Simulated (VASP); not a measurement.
# Ca2Sc (Fm-3m) in VASP: notebook

The runs below take Ca2Sc through single point, relaxation of cell and atoms, with PBE.

All numbers are computed with VASP 6.6.1; they aren't measurements. Logs are shortened: lines on timing, memory, paths and dates and some standing lists are left out, and cuts for length are marked.

## 1. The cell of the first run

It takes space group Fm-3m (No. 225, cubic). Conventional cell: a = 8.012 Å, b = 8.012 Å, c = 8.012 Å, α = 90.00°, β = 90.00°, γ = 90.00°. Within 4.6 Å of Ca (site symmetry -43m) lie 4 Sc at 3.47 Å and 6 Ca at 4.01 Å. Within 4.6 Å of Sc (site symmetry m-3m) lie 8 Ca at 3.47 Å.

## 2. Single point, PBE

The input, INCAR:

```
SYSTEM = Ca2Sc
PREC = Accurate
ENCUT = 520
EDIFF = 1E-7
ISMEAR = 0
SIGMA = 0.1
LREAL = .FALSE.
LASPH = .TRUE.
NELM = 80
ALGO = Normal
ISIF = 2
LWAVE = .FALSE.
LCHARG = .TRUE.
GGA = PE
LELF = .TRUE.
LVHAR = .TRUE.
NBANDS = 22
```

The input, KPOINTS:

```
regular mesh
0
G
  4 4 4
  0 0 0
```

The input, POSCAR:

```
Ca2Sc
1.0
    0.0000000000      4.0058916690      4.0058916690
    4.0058916690      0.0000000000      4.0058916690
    4.0058916690      4.0058916690      0.0000000000
Ca Sc
2 1
Direct
    0.2500000000      0.2500000000      0.2500000000
    0.7500000000      0.7500000000      0.7500000000
    0.0000000000      0.0000000000      0.0000000000
```

Potentials or basis: VASP PAW PBE potentials, release 64 (Ca_sv, Sc_sv).

Launch:

```
$ cat potpaw_PBE.64/Ca_sv/POTCAR potpaw_PBE.64/Sc_sv/POTCAR > POTCAR
$ mpirun -np 1 vasp_std > vasp.out
```

OUTCAR:

```text
SYSTEM = Ca2Sc
   PREC = Accurate
   ENCUT = 520
   EDIFF = 1E-7
   ISMEAR = 0
   LREAL = .FALSE.
   LASPH = .TRUE.
   NELM = 80
   ISIF = 2
   GGA = PE

 ion  position               nearest neighbor table
   1  0.250  0.250  0.250-
   2  0.750  0.750  0.750-
   3  0.000  0.000  0.000-

  LATTYP: Found a face centered cubic cell.
 ALAT       =     8.0117833380

  Lattice vectors:

 A1 = (   0.0000000000,   4.0058916690,   4.0058916690)
 A2 = (   4.0058916690,   0.0000000000,   4.0058916690)
 A3 = (   4.0058916690,   4.0058916690,   0.0000000000)

Analysis of symmetry for initial positions (statically):
=====================================================================
 Subroutine PRICEL returns:
 Original cell was already a primitive cell.

 Routine SETGRP: Setting up the symmetry group for a
 face centered cubic supercell.

 Subroutine GETGRP returns: Found 48 space group operations
 (whereof 48 operations were pure point group operations)
 out of a pool of 48 trial point group operations.

The static configuration has the point symmetry O_h .

Analysis of symmetry for dynamics (positions and initial velocities):
=====================================================================
 Subroutine PRICEL returns:
 Original cell was already a primitive cell.

 Routine SETGRP: Setting up the symmetry group for a
 face centered cubic supercell.

 Subroutine GETGRP returns: Found 48 space group operations
 (whereof 48 operations were pure point group operations)
 out of a pool of 48 trial point group operations.

The dynamic configuration has the point symmetry O_h .

 Subroutine INISYM returns: Found 48 space group operations
 (whereof 48 operations are pure point group operations),
 and found     1 'primitive' translations

----------------------------------------------------------------------------------------

                                     Primitive cell

  volume of cell :     128.5664

  direct lattice vectors                    reciprocal lattice vectors
     0.000000000  4.005891669  4.005891669    -0.124816156  0.124816156  0.124816156
     4.005891669  0.000000000  4.005891669     0.124816156 -0.124816156  0.124816156
     4.005891669  4.005891669  0.000000000     0.124816156  0.124816156 -0.124816156

  length of vectors
     5.665186328  5.665186328  5.665186328     0.216187924  0.216187924  0.216187924

  position of ions in fractional coordinates (direct lattice)
     0.250000000  0.250000000  0.250000000
     0.750000000  0.750000000  0.750000000
     0.000000000  0.000000000  0.000000000

  ion indices of the primitive-cell ions
   primitive index   ion index
                 1           1
                 2           2
                 3           3

----------------------------------------------------------------------------------------

 KPOINTS: regular mesh

Automatic generation of k-mesh.
 Grid dimensions read from file:
 generate k-points for:    4    4    4

 Generating k-lattice:

  Cartesian coordinates                     Fractional coordinates (reciprocal lattice)
    -0.031204039  0.031204039  0.031204039     0.250000000  0.000000000  0.000000000
     0.031204039 -0.031204039  0.031204039     0.000000000  0.250000000  0.000000000
     0.031204039  0.031204039 -0.031204039     0.000000000  0.000000000  0.250000000

  Length of vectors
     0.054046981  0.054046981  0.054046981

  Shift w.r.t. Gamma in fractional coordinates (k-lattice)
     0.000000000  0.000000000  0.000000000

 Subroutine IBZKPT returns following result:
 ===========================================

 Found      8 irreducible k-points:

 Following reciprocal coordinates:
            Coordinates               Weight
  0.000000  0.000000  0.000000      1.000000
  0.250000  0.000000  0.000000      8.000000
  0.500000  0.000000  0.000000      4.000000
  0.250000  0.250000  0.000000      6.000000
  0.500000  0.250000  0.000000     24.000000
 -0.250000  0.250000  0.000000     12.000000
  0.500000  0.500000  0.000000      3.000000
 -0.250000  0.500000  0.250000      6.000000
   k-points           NKPTS =      8   k-points in BZ     NKDIM =      8   number of bands    NBANDS=     22
   number of dos      NEDOS =    301   number of ions     NIONS =      3
   total plane-waves  NPLWV =  74088
   dimension x,y,z NGX =    42 NGY =   42 NGZ =   42
   dimension x,y,z NGXF=    84 NGYF=   84 NGZF=   84
   ions per type =               2   1
   NGX,Y,Z   is equivalent  to a cutoff of  12.32, 12.32, 12.32 a.u.
   NGXF,Y,Z  is equivalent  to a cutoff of  24.65, 24.65, 24.65 a.u.
 SYSTEM =  Ca2Sc
   PREC   = accura    normal or accurate (medium, high low for compatibility)
   ISTART =      0    job   : 0-new  1-cont  2-samecut
   ICHARG =      2    charge: 1-file 2-atom 10-const
   ISPIN  =      1    spin polarized calculation?
   LNONCOLLINEAR =      F non collinear calculations
   LSORBIT =      F    spin-orbit coupling
   LASPH  =      T    aspherical Exc in radial PAW
[... 33 lines left out ...]
 non-spin polarized calculation
 Gauss-broadening in eV      SIGMA  =   0.10
  energy-cutoff  :      520.00
  volume of cell :      128.57
 maximum number of plane-waves:      3479
   NGX = 21   NGY = 21   NGZ = 21

 number of electron      31.0000002 magnetization

 Free energy of the ion-electron system (eV)
  ---------------------------------------------------
  ext. energy  EPLUGINS =         0.00000000
  ---------------------------------------------------
  free energy    TOTEN  =        -8.03520650 eV

  energy without entropy =       -8.00274968  energy(sigma->0) =       -8.01897809

 E-fermi :   1.4738     XC(G=0):  -7.6451

 val. band max:        1.2958328773   @ k =   0.2500   0.2500   0.0000
 cond. band min:       1.4847247545   @ k =  -0.2500   0.2500   0.0000
 fundamental gap:      0.1888918772
 Fermi energy:         1.4738098631

 k-point     1 :       0.0000    0.0000    0.0000
  band No.  band energies     occupation
      1     -48.9861      2.00000
      2     -40.3034      2.00000
      3     -40.2936      2.00000
      4     -27.6130      2.00000
      5     -27.6130      2.00000
      6     -27.6130      2.00000
[... 14 lines left out ...]
     21       2.1583      0.00000
     22       4.1559      0.00000

 k-point     2 :       0.2500    0.0000    0.0000
  band No.  band energies     occupation
      1     -48.9861      2.00000
      2     -40.3020      2.00000
      3     -40.2951      2.00000
      4     -27.6131      2.00000
      5     -27.6131      2.00000
      6     -27.6130      2.00000
[... 14 lines left out ...]
     21       2.2965      0.00000
     22       4.1201      0.00000

 k-point     3 :       0.5000    0.0000    0.0000
  band No.  band energies     occupation
      1     -48.9861      2.00000
      2     -40.2986      2.00000
      3     -40.2985      2.00000
      4     -27.6132      2.00000
      5     -27.6132      2.00000
      6     -27.6130      2.00000
[... 14 lines left out ...]
     21       2.3885      0.00000
     22       3.8560      0.00000

 k-point     4 :       0.2500    0.2500    0.0000
  band No.  band energies     occupation
      1     -48.9861      2.00000
      2     -40.3018      2.00000
      3     -40.2953      2.00000
      4     -27.6132      2.00000
      5     -27.6132      2.00000
      6     -27.6129      2.00000
[... 14 lines left out ...]
     21       2.2613      0.00000
     22       3.7922      0.00000

 k-point     5 :       0.5000    0.2500    0.0000
  band No.  band energies     occupation
      1     -48.9861      2.00000
      2     -40.2997      2.00000
      3     -40.2974      2.00000
      4     -27.6133      2.00000
      5     -27.6133      2.00000
      6     -27.6129      2.00000
[... 14 lines left out ...]
     21       2.4352      0.00000
     22       3.6284      0.00000

 k-point     6 :      -0.2500    0.2500    0.0000
  band No.  band energies     occupation
      1     -48.9861      2.00000
      2     -40.3002      2.00000
      3     -40.2969      2.00000
      4     -27.6132      2.00000
      5     -27.6131      2.00000
      6     -27.6131      2.00000
[... 14 lines left out ...]
     21       2.4933      0.00000
     22       3.8111      0.00000

 k-point     7 :       0.5000    0.5000    0.0000
  band No.  band energies     occupation
      1     -48.9860      2.00000
      2     -40.3002      2.00000
      3     -40.2969      2.00000
      4     -27.6134      2.00000
      5     -27.6134      2.00000
      6     -27.6127      2.00000
[... 14 lines left out ...]
     21       2.4192      0.00000
     22       3.1641      0.00000

 k-point     8 :      -0.2500    0.5000    0.2500
  band No.  band energies     occupation
      1     -48.9860      2.00000
      2     -40.2985      2.00000
      3     -40.2985      2.00000
      4     -27.6134      2.00000
      5     -27.6131      2.00000
      6     -27.6131      2.00000
[... 14 lines left out ...]
     21       2.6408      0.00000
     22       3.6687      0.00000

------------------------ aborting loop because EDIFF is reached ----------------------------------------

  FORCE on cell =-STRESS in cart. coord.  units (eV):
  Direction    XX          YY          ZZ          XY          YZ          ZX
  --------------------------------------------------------------------------------------
  -------------------------------------------------------------------------------------
  Total        0.2495120      0.2495120      0.2495120      0.0000000      0.0000000      0.0000000
  in kB        3.1093847      3.1093847      3.1093847      0.0000000      0.0000000      0.0000000
  external PRESSURE =       3.1093847 kB  Pullay stress =       0.0000000 kB

 VOLUME and BASIS-vectors are now :
 -----------------------------------------------------------------------------
  energy-cutoff  :      520.00
  volume of cell :      128.57
      direct lattice vectors                 reciprocal lattice vectors
     0.000000000  4.005891669  4.005891669    -0.124816156  0.124816156  0.124816156
     4.005891669  0.000000000  4.005891669     0.124816156 -0.124816156  0.124816156
     4.005891669  4.005891669  0.000000000     0.124816156  0.124816156 -0.124816156

 POSITION                                       TOTAL-FORCE (eV/Angst)
 -----------------------------------------------------------------------------------
      2.00295      2.00295      2.00295        -0.000000     -0.000000     -0.000000
      6.00884      6.00884      6.00884         0.000000      0.000000      0.000000
      0.00000      0.00000      0.00000        -0.000000      0.000000     -0.000000
 -----------------------------------------------------------------------------------
    total drift:                               -0.000000     -0.000000      0.000000

  FREE ENERGIE OF THE ION-ELECTRON SYSTEM (eV)
  ---------------------------------------------------
  free  energy   TOTEN  =        -8.0352064989 eV

  energy  without entropy=       -8.0027496751  energy(sigma->0) =       -8.01897809
```

It took 62 s on 1 thread of Intel Xeon Platinum 8259CL at 2.50GHz (Skylake/Cascade Lake), shared host; peak memory 0.25 GiB.

Results:

```yaml
Free_energy: -8.0352 eV
Pressure: 0.3 GPa
Band_gap_on_the_k_mesh: zero (an odd number of electrons rules out a gap without spin polarisation)
```

## 3. Relaxation of cell and atoms, PBE

This run uses another cell than the first one, of 24.71 Å³/atom.

The input, INCAR:

```
SYSTEM = Ca2Sc
PREC     = Accurate       ! precision mode
ENCUT    = 600            ! plane-wave cutoff, eV
EDIFF    = 1E-6           ! SCF threshold, eV
ISMEAR   = 0              ! smearing method
SIGMA    = 0.1            ! smearing width, eV
LREAL    = .FALSE.        ! projectors in reciprocal space
LASPH    = .TRUE.         ! aspherical terms in the spheres
NELM     = 60             ! most SCF steps
ALGO     = Fast           ! electronic algorithm
ISIF     = 3              ! what is computed and relaxed
LWAVE    = .FALSE.        ! write WAVECAR
LCHARG   = .FALSE.        ! write CHGCAR
GGA      = PE             ! functional
IBRION   = 2              ! ionic algorithm
NSW      = 90             ! ionic steps
EDIFFG   = -0.04          ! ionic threshold
```

The input, KPOINTS:

```
Automatic mesh
0
G
  4 4 4
  0 0 0
```

The input, POSCAR:

```
Ca2Sc
1.0
    0.0000000000      3.3343275180      3.3343275180
    3.3343275180      0.0000000000      3.3343275180
    3.3343275180      3.3343275180      0.0000000000
Ca Sc
2 1
Direct
    0.2500000000      0.2500000000      0.2500000000
    0.7500000000      0.7500000000      0.7500000000
    0.0000000000      0.0000000000      0.0000000000
```

Potentials or basis: VASP PAW PBE potentials, release 64 (Ca_sv, Sc_sv).

Launch:

```
$ cat potpaw_PBE.64/Ca_sv/POTCAR potpaw_PBE.64/Sc_sv/POTCAR > POTCAR
$ mpirun -np 1 vasp_std > vasp.out
```

It took 8 min on 1 thread of Intel Xeon Platinum 8259CL at 2.50GHz (Skylake/Cascade Lake), shared host; peak memory 0.25 GiB.

Results (log left out):

| Quantity | Value |
| --- | --- |
| Free energy | -8.0250 eV |
| Relaxed volume | 43.54 Å³/atom |
| Relaxed cell | a = 5.695 Å, b = 5.695 Å, c = 5.695 Å, α = 60.00°, β = 60.00°, γ = 60.00° |
| Space group after relaxing (to 0.1 Å) | Fm-3m (No. 225) |
| Energy gained by relaxing | 873.1 meV/atom |
| Ionic steps | 4 |
| Pressure after relaxing | 0.0 GPa |
| Band gap on the k mesh | zero (an odd number of electrons rules out a gap without spin polarisation) |

Step by step:
| step | energy change (eV) | largest force (eV/Å) | pressure (GPa) | volume (Å³) |
| --- | --- | --- | --- | --- |
| 1 | 0.0000 | 0.0000 | 20.09 | 74.14 |
| 2 | -2.3913 | 0.0000 | 3.44 | 112.62 |
| 3 | -2.6176 | 0.0000 | 0.30 | 128.75 |
| 4 | -2.6194 | 0.0000 | -0.03 | 130.62 |

Final structure:
```
Ca Sc
1.0
     0.00000    4.02713    4.02713
     4.02713    0.00000    4.02713
     4.02713    4.02713    0.00000
Ca Sc
2 1
Direct
  0.25000 0.25000 0.25000
  0.75000 0.75000 0.75000
  0.00000 0.00000 0.00000
```

Levels at points of the mesh, in eV from the Fermi level:
```tsv
k point	band 12	band 13	band 14	band 15	band 16	band 17	band 18	band 19
(0.00, 0.00, 0.00)	-22.78	-3.89	0.05	0.05	0.23	0.68	0.68	0.68
(0.50, 0.00, 0.00)	-22.81	-2.45	-1.62	0.05	0.05	0.19	0.51	0.52
(0.50, 0.50, 0.00)	-22.78	-1.68	-1.58	-0.64	-0.50	0.52	0.52	1.68
```

Caveat: the k points lie up to 0.34 Å⁻¹ apart in the final cell, too coarse for converged energies and pressures of a metal; the volume moved by over 15 % at a fixed basis, so the end points are rough.

## 4. Single point, PBE

This run uses another cell than the first one, of 43.61 Å³/atom.

The input, INCAR:

```
PREC = Accurate
ENCUT = 520
EDIFF = 1E-6
ISMEAR = 0
SIGMA = 0.1
LREAL = F
LASPH = T
NELM = 100
ALGO = Fast
ISIF = 2
LWAVE = F
LCHARG = F
GGA = PE
NBANDS = 22
```

The input, KPOINTS:

```
Automatic mesh
0
Gamma
  10 10 10
```

The input, POSCAR:

```
Ca2Sc
1.0
    0.0000000000      4.0291528833      4.0291528833
    4.0291528833      0.0000000000      4.0291528833
    4.0291528833      4.0291528833      0.0000000000
Ca Sc
2 1
Direct
    0.2500000000      0.2500000000      0.2500000000
    0.7500000000      0.7500000000      0.7500000000
    0.0000000000      0.0000000000      0.0000000000
```

Launch:

```
$ cat potpaw_PBE.64/Ca_sv/POTCAR potpaw_PBE.64/Sc_sv/POTCAR > POTCAR
$ mpirun -np 1 vasp_std > vasp.out
```

Run time: 8.8 min. Hardware: 1 thread of Intel Xeon Platinum 8259CL at 2.50GHz (Skylake/Cascade Lake), shared host; peak memory 0.34 GiB.

The run converged. Its results:

```
Free energy            : -8.0141 eV
Pressure               : 0.0 GPa
Band gap on the k mesh : zero (an odd number of electrons rules out a gap without spin polarisation)
```

Levels at points of the mesh, in eV from the Fermi level:
```
           k point  band 12  band 13  band 14  band 15  band 16  band 17  band 18  band 19  band 20  band 21
(0.00, 0.00, 0.00)   -22.78    -3.87     0.07     0.07     0.24     0.24     0.24     0.69     0.69     0.69
(0.50, 0.00, 0.00)   -22.80    -2.44    -1.60     0.06     0.06     0.21     0.53     0.53     0.91     0.91
(0.50, 0.50, 0.00)   -22.77    -1.66    -1.57    -0.62    -0.48     0.54     0.54     0.78     0.78     1.68
```

## 5. Relaxation of cell and atoms, PBE

The input, INCAR:

```
PREC = Accurate
ENCUT = 600
EDIFF = 1E-7
ISMEAR = 0
SIGMA = 0.1
LREAL = F
LASPH = T
NELM = 100
ALGO = Fast
ISIF = 3
LWAVE = F
LCHARG = F
GGA = PE
IBRION = 2
NSW = 100
EDIFFG = -0.01
```

KPOINTS is that of step 4.

The input, POSCAR:

```
Ca2Sc
1.0
    0.0000000000      4.0058916690      4.0058916690
    4.0058916690      0.0000000000      4.0058916690
    4.0058916690      4.0058916690      0.0000000000
Ca Sc
2 1
Direct
    0.2500000000      0.2500000000      0.2500000000
    0.7500000000      0.7500000000      0.7500000000
    0.0000000000      0.0000000000      0.0000000000
```

Launch:

```
$ cat potpaw_PBE.64/Ca_sv/POTCAR potpaw_PBE.64/Sc_sv/POTCAR > POTCAR
$ mpirun -np 1 vasp_std > vasp.out
```

Run time: 55 min. Hardware: 1 thread of Intel Xeon Platinum 8259CL at 2.50GHz (Skylake/Cascade Lake), shared host; peak memory 0.45 GiB.

It converged, with:

```yaml
Free_energy: -8.0139 eV
Relaxed_volume: 43.63 Å³/atom
Relaxed_cell: a = 5.699 Å, b = 5.699 Å, c = 5.699 Å, α = 60.00°, β = 60.00°, γ = 60.00°
Space_group_after_relaxing_to_0.1_Å: Fm-3m (No. 225)
Energy_gained_by_relaxing: 0.8 meV/atom
Ionic_steps: 3
Pressure_after_relaxing: 0.0 GPa
Band_gap_on_the_k_mesh: zero (an odd number of electrons rules out a gap without spin polarisation)
```

The path:
```tsv
step	energy change (eV)	largest force (eV/Å)	pressure (GPa)	volume (Å³)
1	0.0000	0.0000	0.34	128.57
2	-0.0022	0.0000	0.08	130.26
3	-0.0024	0.0000	0.02	130.89
```

Final structure:
```cif
data_structure
_symmetry_space_group_name_H-M 'P 1'
_symmetry_Int_Tables_number 1
_cell_length_a 5.6991
_cell_length_b 5.6991
_cell_length_c 5.6991
_cell_angle_alpha 60.000
_cell_angle_beta 60.000
_cell_angle_gamma 60.000
_cell_volume 130.89
loop_
_atom_site_label
_atom_site_type_symbol
_atom_site_fract_x
_atom_site_fract_y
_atom_site_fract_z
_atom_site_occupancy
Ca1 Ca 0.25000 0.25000 0.25000 1
Ca2 Ca 0.75000 0.75000 0.75000 1
Sc1 Sc 0.00000 0.00000 0.00000 1
```

Levels at points of the mesh, in eV from the Fermi level:
```
           k point  band 14  band 15  band 16  band 17  band 18  band 19
(0.00, 0.00, 0.00)     0.07     0.07     0.24     0.24     0.25     0.69
(0.50, 0.00, 0.00)    -1.60     0.06     0.06     0.21     0.53     0.54
(0.50, 0.50, 0.00)    -1.57    -0.62    -0.48     0.54     0.54     0.78
```

## 6. Overview

| task | cell | k mesh | cutoff (eV) | gap on the mesh (eV) | pressure (GPa) | relaxed volume (Å³/atom) |
| --- | --- | --- | --- | --- | --- | --- |
| single point | a = 5.665 Å, angles 60.0°, 3 atoms | 4 × 4 × 4 | 520 | none | 0.3 | - |
| relaxation of cell and atoms | relaxed from a = 4.715 Å, angles 60.0°, 3 atoms | 4 × 4 × 4 | 600 | none | 0.0 | 43.54 |
| single point | a = 5.698 Å, angles 60.0°, 3 atoms | 10 × 10 × 10 | 520 | none | 0.0 | - |
| relaxation of cell and atoms | relaxed from a = 5.665 Å, angles 60.0°, 3 atoms | 10 × 10 × 10 | 600 | none | 0.0 | 43.63 |

Alike in all rows: level PBE; potentials or basis VASP PAW PBE potentials, release 64 (Ca_sv, Sc_sv); no spin polarisation; smearing gaussian 0.1 eV.

Caveats: some runs use coarse meshes; the volume moved by over 15 % at a fixed basis, so the end points are rough (at least some runs).

Total energies depend on the potentials used, so only differences within one code and one set of settings carry meaning.

The gap in the log of VASP goes by the Fermi energy; the results here count the filled bands.